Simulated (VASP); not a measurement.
# GaAs in VASP: a series of runs

The runs below take GaAs through single point, with PBE.

All numbers are computed with VASP 6.6.1; they aren't measurements. Logs are shortened: lines on timing, memory, paths and dates and some standing lists are left out, and cuts for length are marked.

## (1) The cell of the first run

The cell holds a slab with vacuum, 2 atoms: a = 4.248 Å, b = 4.248 Å, c = 28.000 Å, α = 90.00°, β = 90.00°, γ = 120.00°.

## (2) Single point, PBE

INCAR reads:

```
PREC = Accurate
ENCUT = 400
EDIFF = 1E-6
ISMEAR = 0
SIGMA = 0.02
LREAL = F
LASPH = T
NELM = 120
ALGO = Normal
ISIF = 2
LWAVE = F
LCHARG = T
LDIPOL = T
IDIPOL = 3
DIPOL = 0.5 0.5 0.500
GGA = PE
LELF = T
LVHAR = T
LVACPOTAV = T
NBANDS = 16
GGA_COMPAT = F
NELMDL = -8
```

KPOINTS reads:

```
Automatic mesh
0
Gamma
  9 9 1
```

POSCAR reads:

```
GaAs
1.0
    4.2480000000      0.0000000000      0.0000000000
   -2.1240000000      3.6788759153      0.0000000000
    0.0000000000      0.0000000000     28.0000000000
Ga As
1 1
Direct
    0.3333333333      0.6666666667      0.5101964286
    0.6666666667      0.3333333333      0.4898035714
```

Potentials or basis: VASP PAW PBE potentials, release 64 (Ga_d, As).

The run is started by

```
> cat potpaw_PBE.64/Ga_d/POTCAR potpaw_PBE.64/As/POTCAR > POTCAR
> mpirun -np 1 vasp_std > vasp.out
```

OUTCAR:

```text
PREC = Accurate
   ENCUT = 400
   EDIFF = 1E-6
   ISMEAR = 0
   LREAL = F
   LASPH = T
   NELM = 120
   ISIF = 2
   GGA = PE
   NELMDL = -8

 ion  position               nearest neighbor table
   1  0.333  0.667  0.510-   2 2.52   2 2.52   2 2.52
   2  0.667  0.333  0.490-   1 2.52   1 2.52   1 2.52

  LATTYP: Found a hexagonal cell.
 ALAT       =     4.2480000000
 C/A-ratio  =     6.5913370998

  Lattice vectors:

 A1 = (   4.2480000000,   0.0000000000,   0.0000000000)
 A2 = (  -2.1240000000,   3.6788759153,   0.0000000000)
 A3 = (   0.0000000000,   0.0000000000,  28.0000000000)

Analysis of symmetry for initial positions (statically):
=====================================================================
 Subroutine PRICEL returns:
 Original cell was already a primitive cell.

 Routine SETGRP: Setting up the symmetry group for a
 hexagonal supercell.

 Subroutine GETGRP returns: Found  6 space group operations
 (whereof  6 operations were pure point group operations)
 out of a pool of 24 trial point group operations.

The static configuration has the point symmetry C_3v.

Analysis of symmetry for dynamics (positions and initial velocities):
=====================================================================
 Subroutine PRICEL returns:
 Original cell was already a primitive cell.

 Routine SETGRP: Setting up the symmetry group for a
 hexagonal supercell.

 Subroutine GETGRP returns: Found  6 space group operations
 (whereof  6 operations were pure point group operations)
 out of a pool of 24 trial point group operations.

The dynamic configuration has the point symmetry C_3v.

 Subroutine INISYM returns: Found  6 space group operations
 (whereof  6 operations are pure point group operations),
 and found     1 'primitive' translations

----------------------------------------------------------------------------------------

                                     Primitive cell

  volume of cell :     437.5802

  direct lattice vectors                    reciprocal lattice vectors
     4.248000000  0.000000000  0.000000000     0.235404896  0.135911080  0.000000000
    -2.124000000  3.678875915  0.000000000     0.000000000  0.271822161  0.000000000
     0.000000000  0.000000000 28.000000000     0.000000000  0.000000000  0.035714286

  length of vectors
     4.248000000  4.248000000 28.000000000     0.271822161  0.271822161  0.035714286

  position of ions in fractional coordinates (direct lattice)
     0.333333333  0.666666667  0.510196429
     0.666666667  0.333333333  0.489803571

  ion indices of the primitive-cell ions
   primitive index   ion index
                 1           1
                 2           2

----------------------------------------------------------------------------------------

 KPOINTS: Automatic mesh

Automatic generation of k-mesh.
 Grid dimensions read from file:
 generate k-points for:    9    9    1

 Generating k-lattice:

  Cartesian coordinates                     Fractional coordinates (reciprocal lattice)
     0.026156100  0.015101231  0.000000000     0.111111111  0.000000000  0.000000000
     0.000000000  0.030202462  0.000000000     0.000000000  0.111111111  0.000000000
     0.000000000  0.000000000  0.035714286     0.000000000  0.000000000  1.000000000

  Length of vectors
     0.030202462  0.030202462  0.035714286

  Shift w.r.t. Gamma in fractional coordinates (k-lattice)
     0.000000000  0.000000000  0.000000000

 Subroutine IBZKPT returns following result:
 ===========================================

 Found     12 irreducible k-points:

 Following reciprocal coordinates:
            Coordinates               Weight
  0.000000  0.000000  0.000000      1.000000
  0.111111 -0.000000  0.000000      6.000000
  0.222222 -0.000000  0.000000      6.000000
  0.333333 -0.000000  0.000000      6.000000
  0.444444 -0.000000  0.000000      6.000000
  0.111111  0.111111  0.000000      6.000000
  0.222222  0.111111  0.000000     12.000000
  0.333333  0.111111  0.000000     12.000000
  0.444444  0.111111  0.000000      6.000000
  0.222222  0.222222  0.000000      6.000000
  0.333333  0.222222  0.000000     12.000000
  0.333333  0.333333  0.000000      2.000000
   k-points           NKPTS =     12   k-points in BZ     NKDIM =     12   number of bands    NBANDS=     16
   number of dos      NEDOS =    301   number of ions     NIONS =      2
   total plane-waves  NPLWV = 150528
   dimension x,y,z NGX =    28 NGY =   28 NGZ =  192
   dimension x,y,z NGXF=    56 NGYF=   56 NGZF=  384
   ions per type =               1   1
   NGX,Y,Z   is equivalent  to a cutoff of  10.96, 10.96, 11.40 a.u.
   NGXF,Y,Z  is equivalent  to a cutoff of  21.92, 21.92, 22.80 a.u.
 SYSTEM =  unknown system
   PREC   = accura    normal or accurate (medium, high low for compatibility)
   ISTART =      0    job   : 0-new  1-cont  2-samecut
   ICHARG =      2    charge: 1-file 2-atom 10-const
   ISPIN  =      1    spin polarized calculation?
   LNONCOLLINEAR =      F non collinear calculations
   LSORBIT =      F    spin-orbit coupling
   LASPH  =      T    aspherical Exc in radial PAW
   ENCUT  =  400.0 eV  29.40 Ry    5.42 a.u.   6.93  6.93 45.66*2*pi/ulx,y,z
   NELM   =    120;   NELMIN=  2; NELMDL= -8     # of ELM steps
   EDIFF  = 0.1E-05   stopping-criterion for ELM
   LREAL  =      F    real-space projection
   EDIFFG = 0.1E-04   stopping-criterion for IOM
   NSW    =      0    number of steps for IOM
   IBRION =     -1    ionic relax: 0-MD 1-quasi-New 2-CG
   NFREE  =      0    steps in history (QN), initial steepest desc. (CG)
   ISIF   =      2    stress and relaxation
   ISYM   =      2    0-nonsym 1-usesym 2-fastsym
   POTIM  = 0.5000    time-step for ionic-motion
   TEBEG  =    0.0;   TEEND  =   0.0 temperature during run
   PSTRESS=    0.0 pullay stress
   NELECT =      18.0000    total number of electrons
   NUPDOWN=      -1.0000    fix difference up-down
   EMIN   =  10.00;   EMAX   =-10.00  energy-range for DOS
   EFERMI =   0.00;   METHOD = LEGACY
   ISMEAR =     0;   SIGMA  =   0.02  broadening in eV -4-tet -1-fermi 0-gaus
   EFERMI_NEDOS =   21; number of points for ismear=-14 and -15
   IALGO  =     38    algorithm
   IMIX   =      4    mixing-type and parameters
     AMIX     =   0.40;   BMIX     =  1.00
     AMIX_MAG =   1.60;   BMIX_MAG =  1.00
  volume/ion in A,a.u.               =     218.79      1476.47
  Fermi-wavevector in a.u.,A,eV,Ry     =   0.565127  1.067936  4.345280  0.319369
  Thomas-Fermi vector in A             =   1.602976
   LORBIT       =      0    0 simple, 1 ext, 2 COOP (PROOUT), +10 PAW based schemes
   GGA     = PE    functional components
   LHFCALC =     F    Hartree Fock is set to
   AEXX    =    0.0000 exact exchange contribution
   IVDW    =     0    specifies the selected vdW correction
   LEPSILON=     F    determine dielectric tensor
   LRPA    =     F    only Hartree local field effects (RPA)
 non-spin polarized calculation
 Gauss-broadening in eV      SIGMA  =   0.02
  energy-cutoff  :      400.00
  volume of cell :      437.58
 maximum number of plane-waves:      7978
 NGX is ok and might be reduce to    28
   NGX = 13   NGY = 13   NGZ = 91

 dipolmoment           0.000000      0.000000      0.000003 electrons x Angstroem

 number of electron      18.0000017 magnetization

 dipolmoment           0.000000      0.000000     -0.057940 electrons x Angstroem

 Free energy of the ion-electron system (eV)
  ---------------------------------------------------
  ext. energy  EPLUGINS =         0.00000000
  ---------------------------------------------------
  free energy    TOTEN  =        -7.33477394 eV

  energy without entropy =       -7.33477394  energy(sigma->0) =       -7.33477394

 E-fermi :  -4.1885     XC(G=0):  -1.5352

 val. band max:       -4.2736308727   @ k =   0.3333   0.3333   0.0000
 cond. band min:      -4.0047087562   @ k =   0.0000   0.0000   0.0000
 fundamental gap:      0.2689221165
 Fermi energy:        -4.1884505033

 k-point     1 :       0.0000    0.0000    0.0000
  band No.  band energies     occupation
      1     -18.8138      2.00000
      2     -18.7361      2.00000
      3     -18.7360      2.00000
      4     -18.6704      2.00000
      5     -18.6704      2.00000
      6     -14.9497      2.00000
[... 8 lines left out ...]
     15       0.8688      0.00000
     16       1.1547      0.00000

 k-point     2 :       0.1111   -0.0000    0.0000
  band No.  band energies     occupation
      1     -18.8109      2.00000
      2     -18.7381      2.00000
      3     -18.7361      2.00000
      4     -18.6725      2.00000
      5     -18.6680      2.00000
      6     -14.8559      2.00000
[... 8 lines left out ...]
     15       1.0050      0.00000
     16       1.2103      0.00000

 k-point     3 :       0.2222   -0.0000    0.0000
  band No.  band energies     occupation
      1     -18.8034      2.00000
      2     -18.7437      2.00000
      3     -18.7362      2.00000
      4     -18.6777      2.00000
      5     -18.6617      2.00000
      6     -14.5910      2.00000
[... 8 lines left out ...]
     15       1.4809      0.00000
     16       1.6892      0.00000

 k-point     4 :       0.3333   -0.0000    0.0000
  band No.  band energies     occupation
      1     -18.7945      2.00000
      2     -18.7508      2.00000
      3     -18.7365      2.00000
      4     -18.6833      2.00000
      5     -18.6543      2.00000
      6     -14.2201      2.00000
[... 8 lines left out ...]
     15       2.4652      0.00000
     16       2.6662      0.00000
[... 96 lines left out ...]
 k-point    10 :       0.2222    0.2222    0.0000
  band No.  band energies     occupation
      1     -18.7885      2.00000
      2     -18.7542      2.00000
      3     -18.7377      2.00000
      4     -18.6844      2.00000
      5     -18.6531      2.00000
      6     -14.0296      2.00000
[... 8 lines left out ...]
     15       2.3431      0.00000
     16       2.6111      0.00000

 k-point    11 :       0.3333    0.2222    0.0000
  band No.  band energies     occupation
      1     -18.7807      2.00000
      2     -18.7601      2.00000
      3     -18.7384      2.00000
      4     -18.6864      2.00000
      5     -18.6507      2.00000
      6     -13.7695      2.00000
[... 8 lines left out ...]
     15       3.2455      0.00000
     16       3.3793      0.00000

 k-point    12 :       0.3333    0.3333    0.0000
  band No.  band energies     occupation
      1     -18.7751      2.00000
      2     -18.7644      2.00000
      3     -18.7390      2.00000
      4     -18.6866      2.00000
      5     -18.6506      2.00000
      6     -13.6715      2.00000
[... 8 lines left out ...]
     15       3.0883      0.00000
     16       3.3843      0.00000

------------------------ aborting loop because EDIFF is reached ----------------------------------------

  FORCE on cell =-STRESS in cart. coord.  units (eV):
  Direction    XX          YY          ZZ          XY          YZ          ZX
  --------------------------------------------------------------------------------------
  -------------------------------------------------------------------------------------
  Total       -2.5967399     -2.5967399     -0.1361860      0.0000000      0.0000000     -0.0000000
  in kB       -9.5078289     -9.5078289     -0.4986378      0.0000000      0.0000000     -0.0000000
  external PRESSURE =      -6.5047652 kB  Pullay stress =       0.0000000 kB

 VOLUME and BASIS-vectors are now :
 -----------------------------------------------------------------------------
  energy-cutoff  :      400.00
  volume of cell :      437.58
      direct lattice vectors                 reciprocal lattice vectors
     4.248000000  0.000000000  0.000000000     0.235404896  0.135911080  0.000000000
    -2.124000000  3.678875915  0.000000000     0.000000000  0.271822161  0.000000000
     0.000000000  0.000000000 28.000000000     0.000000000  0.000000000  0.035714286

 POSITION                                       TOTAL-FORCE (eV/Angst)
 -----------------------------------------------------------------------------------
     -0.00000      2.45258     14.28550         0.000000     -0.000000     -0.135805
      2.12400      1.22629     13.71450        -0.000000      0.000000      0.135805
 -----------------------------------------------------------------------------------
    total drift:                                0.000003     -0.000002      0.000135

  FREE ENERGIE OF THE ION-ELECTRON SYSTEM (eV)
  ---------------------------------------------------
  free  energy   TOTEN  =        -7.3347739412 eV

  energy  without entropy=       -7.3347739412  energy(sigma->0) =       -7.33477394

 vacuum level on the upper side and lower side of the slab         0.568         1.240
```

Wall time 5.2 min (1 thread of Intel Xeon 8259CL, shared host); peak memory 0.4 GiB.

Results:

* Free energy: -7.3348 eV
* Largest force: 0.136 eV/Å
* Band gap on the k mesh: 0.27 eV, indirect (least direct gap 0.62 eV)

Forces on the atoms (eV/Å):
```
Ga   0.000  0.000 -0.136
As   0.000  0.000  0.136
```

## (3) Single point, PBE

INCAR reads:

```
SYSTEM = GaAs
PREC = Accurate
ENCUT = 400
EDIFF = 1E-6
ISMEAR = 0
SIGMA = 0.02
LREAL = .FALSE.
LASPH = .TRUE.
NELM = 120
ALGO = Normal
ISIF = 2
LWAVE = .FALSE.
LCHARG = .FALSE.
LDIPOL = .TRUE.
IDIPOL = 3
DIPOL = 0.5 0.5 0.500
GGA = PE
NBANDS = 16
GGA_COMPAT = .FALSE.
NELMDL = -8
```

KPOINTS reads:

```
Automatic mesh
0
G
  9 9 1
  0 0 0
```

POSCAR reads:

```
GaAs
1.0
    4.2480000000      0.0000000000      0.0000000000
   -2.1240000000      3.6788759153      0.0000000000
    0.0000000000      0.0000000000     28.0000000000
Ga As
1 1
Direct
    0.3333333333      0.6666666667      0.5153035714
    0.6666666667      0.3333333333      0.4846964286
```

Potentials or basis: VASP PAW PBE potentials, release 64 (Ga_d, As).

The run is started by

```
> cat potpaw_PBE.64/Ga_d/POTCAR potpaw_PBE.64/As/POTCAR > POTCAR
> mpirun -np 1 vasp_std > vasp.out
```

Run time: 4.3 min. Hardware: 1 thread of Intel Xeon 8259CL, shared host; peak memory 0.4 GiB.

The run converged. Its results:

* Free energy: -7.1611 eV
* Largest force: 1.139 eV/Å
* Band gap on the k mesh: 0.84 eV, direct

Forces on the atoms (eV/Å):
```
Ga   0.000  0.000 -1.139
As   0.000  0.000  1.139
```

Levels at points of the mesh, in eV from the valence-band top:
| k point | band 6 | band 7 | band 8 | band 9 | band 10 | band 11 | band 12 | band 13 |
| --- | --- | --- | --- | --- | --- | --- | --- | --- |
| (0.00, 0.00, 0.00) | -10.45 | -3.06 | 0.00 | 0.00 | 0.84 | 2.66 | 4.46 | 4.67 |

## (4) Single point, PBE

INCAR reads:

```
PREC = Accurate ; ENCUT = 400
EDIFF = 1E-6 ; ISMEAR = 0
SIGMA = 0.02 ; LREAL = F
LASPH = T ; NELM = 120
ALGO = Normal ; ISIF = 2
LWAVE = F ; LCHARG = F
LDIPOL = T ; IDIPOL = 3
DIPOL = 0.5 0.5 0.500 ; GGA = PE
NBANDS = 16 ; GGA_COMPAT = F
NELMDL = -8
```

KPOINTS reads:

```
Automatic mesh
0
Gamma
  9 9 1
```

POSCAR reads:

```
GaAs
1.0
    4.2480000000      0.0000000000      0.0000000000
   -2.1240000000      3.6788759153      0.0000000000
    0.0000000000      0.0000000000     28.0000000000
Ga As
1 1
Direct
    0.3333333333      0.6666666667      0.5025535714
    0.6666666667      0.3333333333      0.4974464286
```

The run is started by

```
> cat potpaw_PBE.64/Ga_d/POTCAR potpaw_PBE.64/As/POTCAR > POTCAR
> mpirun -np 1 vasp_std > vasp.out
```

It took 3.9 min on 1 thread of Intel Xeon 8259CL, shared host; peak memory 0.4 GiB.

The run converged. Its results:

| Item | Value |
| --- | --- |
| Free energy | -7.2806 eV |
| Largest force | 0.166 eV/Å |
| Band gap on the k mesh | zero (band 9 reaches -4.24 eV, above the bottom of band 10 at -5.07 eV) |

Forces in eV/Å, atoms in the order of the input:
```
Ga   0.000  0.000  0.166
As   0.000  0.000 -0.166
```

Levels at points of the mesh, in eV from the Fermi level:
| k point | band 6 | band 7 | band 8 | band 9 | band 10 | band 11 | band 12 | band 13 |
| --- | --- | --- | --- | --- | --- | --- | --- | --- |
| (0.00, 0.00, 0.00) | -11.14 | -1.87 | -0.96 | -0.96 | -0.83 | 4.05 | 4.19 | 4.19 |

## (5) Single point, PBE

INCAR reads:

```
  PREC = Accurate
  ENCUT = 400
  EDIFF = 1E-6
  ISMEAR = 0
  SIGMA = 0.02
  LREAL = False
  LASPH = True
  NELM = 120
  ALGO = Normal
  ISIF = 2
  LWAVE = False
  LCHARG = False
  LDIPOL = True
  IDIPOL = 3
  DIPOL = 0.5 0.5 0.500
  GGA = PE
  NBANDS = 16
  GGA_COMPAT = False
  NELMDL = -8
```

KPOINTS is that of step 4.

POSCAR reads:

```
GaAs
1.0
    4.2480000000      0.0000000000      0.0000000000
   -2.1240000000      3.6788759153      0.0000000000
    0.0000000000      0.0000000000     28.0000000000
Ga As
1 1
Direct
    0.3333333333      0.6666666667      0.5076607143
    0.6666666667      0.3333333333      0.4923392857
```

The run is started by

```
> cat potpaw_PBE.64/Ga_d/POTCAR potpaw_PBE.64/As/POTCAR > POTCAR
> mpirun -np 1 vasp_std > vasp.out
```

It took 3.6 min on 1 thread of Intel Xeon 8259CL, shared host; peak memory 0.4 GiB.

It converged, with:

```
Free energy            : -7.3346 eV
Largest force          : 0.094 eV/Å
Band gap on the k mesh : zero (band 9 reaches -4.26 eV, above the bottom of band 10 at -4.40 eV)
```

Forces in eV/Å, atoms in the order of the input:
```
Ga   0.000  0.000  0.094
As   0.000  0.000 -0.094
```

Levels at points of the mesh, in eV from the Fermi level:
| k point | band 6 | band 7 | band 8 | band 9 | band 10 | band 11 | band 12 | band 13 |
| --- | --- | --- | --- | --- | --- | --- | --- | --- |
| (0.00, 0.00, 0.00) | -10.87 | -2.23 | -0.60 | -0.60 | -0.14 | 3.66 | 4.43 | 4.43 |

(Continued in part 2 of 2.)
